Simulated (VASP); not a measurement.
Wanted: the native input for a VASP 6.6.1 run.

```
Task                   : single point
Functional             : PBE
Dispersion             : D3(BJ)
Potentials or basis    : VASP PAW PBE potentials, release 64 (Al, N)
Cutoff                 : 520 eV
k mesh                 : 9 × 9 × 1
Occupations            : gaussian, width 0.05 eV
Spin                   : no spin polarisation
Dipole correction      : yes
Further INCAR settings : ALGO = Normal; EDIFF = 1e-06; NBANDS = 16; NELMDL = -8
```

The structure of AlN lies in POSCAR:

```
AlN
1.0
    3.1214342925      0.0000000000      0.0000000000
   -1.5607171463      2.7032413935      0.0000000000
    0.0000000000      0.0000000000     17.5000000000
Al N
2 2
Direct
    0.3333333333      0.6666666667      0.2571428571
    0.6666666667      1.3333333333      0.4914285714
    0.6666666667      0.3333333333      0.2571428571
    1.0000000000      1.0000000000      0.4914285714
```

This cell differs from its parent crystal: layers slid over each other.

One way to write it, as run:

INCAR

```
SYSTEM = AlN
PREC     = Accurate       ! precision mode
ENCUT    = 520            ! plane-wave cutoff, eV
EDIFF    = 1E-6           ! SCF threshold, eV
ISMEAR   = 0              ! smearing method
SIGMA    = 0.05           ! smearing width, eV
LREAL    = .FALSE.        ! projectors in reciprocal space
LASPH    = .TRUE.         ! aspherical terms in the spheres
NELM     = 120            ! most SCF steps
ALGO     = Normal         ! electronic algorithm
ISIF     = 2              ! what is computed and relaxed
LWAVE    = .FALSE.        ! write WAVECAR
LCHARG   = .FALSE.        ! write CHGCAR
LDIPOL   = .TRUE.       
IDIPOL   = 3            
DIPOL    = 0.5 0.5 0.374
GGA      = PE             ! functional
IVDW     = 12             ! dispersion correction
NBANDS   = 16             ! bands
GGA_COMPAT= .FALSE.      
NELMDL   = -8
```

KPOINTS

```
Automatic mesh
0
G
  9 9 1
  0 0 0
```

Potentials or basis: VASP PAW PBE potentials, release 64 (Al, N).

The run is started by

```sh
$ cat potpaw_PBE.64/Al/POTCAR potpaw_PBE.64/N/POTCAR > POTCAR
$ mpirun -np 1 vasp_std > vasp.out
```

Results of the run:

```
Largest force              : 0.134 eV/Å
Band gap on the k mesh     : 2.51 eV (least direct gap 3.22 eV)
Dispersion energy per atom : -0.121 eV
```

Caveat: the cell differs from its parent crystal (layers slid over each other).

It took 42 s on 1 thread of Intel(R) Xeon(R) Processor (Emerald Rapids) (shared host), peak memory 0.27 GiB.
